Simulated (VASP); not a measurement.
# Cr (Im-3m) in VASP: a series of runs, part 2 of 2

VASP 6.6.1. Earlier steps stand in the parts before.

### Step 5. Single point, LDA

File INCAR:

```
SYSTEM = Cr
  ALGO = Normal
  EDIFF = 1E-6
  ENCUT = 500
  GGA_COMPAT = .FALSE.
  ISIF = 2
  ISMEAR = -1
  LASPH = .TRUE.
  LCHARG = .FALSE.
  LREAL = .FALSE.
  LWAVE = .FALSE.
  NBANDS = 12
  NELM = 120
  PREC = Accurate
  SIGMA = 0.1
```

File KPOINTS:

```
k-points
0
G
  16 16 16
  0 0 0
```

File POSCAR:

```
Cr
1.0
   -1.3942485114      1.3942485114      1.3942485114
    1.3942485114     -1.3942485114      1.3942485114
    1.3942485114      1.3942485114     -1.3942485114
Cr
1
Direct
    0.0000000000      0.0000000000      0.0000000000
```

Potentials or basis: VASP PAW LDA potentials, release 64 (Cr_pv).

Launch:

```sh
> cat potpaw_LDA.64/Cr_pv/POTCAR > POTCAR
> mpirun -np 1 vasp_std > vasp.out
```

OUTCAR:

```text
SYSTEM = Cr
   EDIFF = 1E-6
   ENCUT = 500
   ISIF = 2
   ISMEAR = -1
   LASPH = .TRUE.
   LREAL = .FALSE.
   NELM = 120
   PREC = Accurate

 ion  position               nearest neighbor table
   1  0.000  0.000  0.000-

  LATTYP: Found a body centered cubic cell.
 ALAT       =     2.7884970228

  Lattice vectors:

 A1 = (  -1.3942485114,   1.3942485114,   1.3942485114)
 A2 = (   1.3942485114,  -1.3942485114,   1.3942485114)
 A3 = (   1.3942485114,   1.3942485114,  -1.3942485114)

Analysis of symmetry for initial positions (statically):
=====================================================================
 Subroutine PRICEL returns:
 Original cell was already a primitive cell.

 Routine SETGRP: Setting up the symmetry group for a
 body centered cubic supercell.

 Subroutine GETGRP returns: Found 48 space group operations
 (whereof 48 operations were pure point group operations)
 out of a pool of 48 trial point group operations.

The static configuration has the point symmetry O_h .

Analysis of symmetry for dynamics (positions and initial velocities):
=====================================================================
 Subroutine PRICEL returns:
 Original cell was already a primitive cell.

[... 168 lines left out ...]
      7      10.7267      1.99989
      8      12.9056      0.00001
      9      12.9056      0.00001
     10      17.1216      0.00000
     11      34.5532      0.00000
     12      34.5532      0.00000
[... 331 lines left out ...]
 k-point    24 :       0.2500    0.1875    0.0000
  band No.  band energies     occupation
      1     -31.4098      2.00000
      2     -30.8737      2.00000
      3     -30.6071      2.00000
      4       7.8063      2.00000
      5       9.3002      2.00000
      6      10.0173      2.00000
      7      12.5572      0.00042
      8      13.4087      0.00000
      9      15.2783      0.00000
     10      17.1210      0.00000
     11      26.2909      0.00000
     12      27.9214      0.00000

 [... further k-points ...]

------------------------ aborting loop because EDIFF is reached ----------------------------------------

  FORCE on cell =-STRESS in cart. coord.  units (eV):
  Direction    XX          YY          ZZ          XY          YZ          ZX
  --------------------------------------------------------------------------------------
  -------------------------------------------------------------------------------------
  Total        0.0022639      0.0022639      0.0022639     -0.0000000     -0.0000000      0.0000000
  in kB        0.3345721      0.3345721      0.3345721     -0.0000000     -0.0000000      0.0000000
  external PRESSURE =       0.3345721 kB  Pullay stress =       0.0000000 kB

 VOLUME and BASIS-vectors are now :
 -----------------------------------------------------------------------------
  energy-cutoff  :      500.00
  volume of cell :       10.84
      direct lattice vectors                 reciprocal lattice vectors
    -1.394248511  1.394248511  1.394248511     0.000000000  0.358616126  0.358616126
     1.394248511 -1.394248511  1.394248511     0.358616126  0.000000000  0.358616126
     1.394248511  1.394248511 -1.394248511     0.358616126  0.358616126  0.000000000

 POSITION                                       TOTAL-FORCE (eV/Angst)
 -----------------------------------------------------------------------------------
      0.00000      0.00000      0.00000        -0.000000     -0.000000     -0.000000
 -----------------------------------------------------------------------------------
    total drift:                                0.000000      0.000000      0.000000

  FREE ENERGIE OF THE ION-ELECTRON SYSTEM (eV)
  ---------------------------------------------------
  free  energy   TOTEN  =       -10.6413347143 eV

  energy  without entropy=      -10.6188310809  energy(sigma->0) =      -10.63008290
```

OSZICAR:

```text
N       E                     dE             d eps       ncg     rms          rms(c)
DAV:   1     0.762181009735E+02    0.76218E+02   -0.68961E+03  3504   0.117E+03
DAV:   2    -0.111934288301E+02   -0.87412E+02   -0.84066E+02  3556   0.292E+02
DAV:   3    -0.122979307014E+02   -0.11045E+01   -0.10995E+01  3776   0.396E+01
DAV:   4    -0.123032928202E+02   -0.53621E-02   -0.53620E-02  3740   0.277E+00
DAV:   5    -0.123033554253E+02   -0.62605E-04   -0.62603E-04  3740   0.274E-01    0.119E+01
DAV:   6    -0.106830210300E+02    0.16203E+01   -0.41077E+00  3628   0.348E+01    0.146E+00
DAV:   7    -0.106559522839E+02    0.27069E-01   -0.48760E-02  3544   0.304E+00    0.793E-01
DAV:   8    -0.106413242751E+02    0.14628E-01   -0.37270E-03  3772   0.990E-01    0.875E-02
DAV:   9    -0.106413320587E+02   -0.77835E-05   -0.42090E-04  3516   0.328E-01    0.177E-02
DAV:  10    -0.106413344821E+02   -0.24235E-05   -0.10436E-05  3836   0.574E-02    0.526E-03
DAV:  11    -0.106413347143E+02   -0.23214E-06   -0.31519E-07  1968   0.780E-03
   1 F= -.10641335E+02 E0= -.10630083E+02  d E =-.225036E-01
```

stdout:

```text
POSCAR found type information on POSCAR Cr
 POSCAR found :  1 types and       1 ions
 scaLAPACK will be used
 LDA part: xc-table for (Slater(with rela. corr.)+CA(PZ))
 , standard interpolation
 POSCAR, INCAR and KPOINTS ok, starting setup
 FFT: planning ... GRIDC
 FFT: planning ... GRID_SOFT
 FFT: planning ... GRID
 WAVECAR not read
 entering main loop
```

Wall time 26 s (1 thread of Intel Xeon 8259CL, shared host); peak memory 0.12 GiB.

Results:

```yaml
Free_energy: -10.6413 eV
Pressure: 0.0 GPa
Band_gap_on_the_k_mesh: zero (band 6 reaches 14.43 eV, above the bottom of band 7 at 10.73 eV)
```

Levels at points of the mesh, in eV from the Fermi level:
```tsv
k point	band 3	band 4	band 5	band 6	band 7	band 8	band 9	band 10
(0.00, 0.00, 0.00)	-42.22	-7.98	-0.98	-0.98	-0.98	1.19	1.19	5.41
(0.50, 0.00, 0.00)	-42.23	-4.75	-2.68	1.23	1.40	1.58	3.16	5.41
(0.50, 0.50, 0.50)	-43.00	-4.74	-4.74	2.72	2.72	2.72	5.41	11.23
```

Caveat: the run has no spin polarisation. Spin polarisation is off, so any magnetic state and its effect on volume and gap are missing.

### Step 6. Single point, LDA

File INCAR:

```
PREC = Accurate
ENCUT = 500
EDIFF = 1E-6
ISMEAR = 0
SIGMA = 0.01
LREAL = F
LASPH = T
NELM = 120
ALGO = Normal
ISIF = 2
LWAVE = F
LCHARG = F
NBANDS = 12
GGA_COMPAT = F
```

File KPOINTS:

```
Automatic mesh
0
Gamma
  16 16 16
```

POSCAR is that of step 5.

Potentials or basis: VASP PAW LDA potentials, release 64 (Cr_pv).

Launch:

```sh
> cat potpaw_LDA.64/Cr_pv/POTCAR > POTCAR
> mpirun -np 1 vasp_std > vasp.out
```

Wall time 26 s (1 thread of Intel Xeon 8259CL, shared host); peak memory 0.13 GiB.

It converged, with:

- Free energy: -10.6294 eV
- Pressure: 0.0 GPa
- Band gap on the k mesh: zero (band 6 reaches 14.42 eV, above the bottom of band 7 at 10.72 eV)

Levels at points of the mesh, in eV from the Fermi level:
```
           k point  band 3  band 4  band 5  band 6  band 7  band 8  band 9  band 10
(0.00, 0.00, 0.00)  -42.19   -7.94   -0.95   -0.95   -0.95    1.23    1.23     5.43
(0.50, 0.00, 0.00)  -42.20   -4.71   -2.65    1.26    1.44    1.61    3.18     5.43
(0.50, 0.50, 0.50)  -42.97   -4.71   -4.71    2.75    2.75    2.75    5.43    11.27
```

Caveat: the run has no spin polarisation. Spin polarisation is off, so any magnetic state and its effect on volume and gap are missing.

### Step 7. Summary

| k mesh | smearing | gap on the mesh (eV) | pressure (GPa) |
| --- | --- | --- | --- |
| 10 × 10 × 10 | fermi-dirac 0.1 eV | none | 0.4 |
| 13 × 13 × 13 | fermi-dirac 0.1 eV | none | 0.1 |
| 16 × 16 × 16 | fermi-dirac 0.1 eV | none | 0.0 |
| 16 × 16 × 16 | gaussian 0.01 eV | none | 0.0 |

Alike in all rows: task single point; level LDA; potentials or basis VASP PAW LDA potentials, release 64 (Cr_pv); no spin polarisation; cell as given; cutoff (eV) 500.

Every run on the cell as given and a fine mesh finds a metal.

Caveats: the run has no spin polarisation.

Total energies depend on the potentials used, so only differences within one code and one set of settings carry meaning.
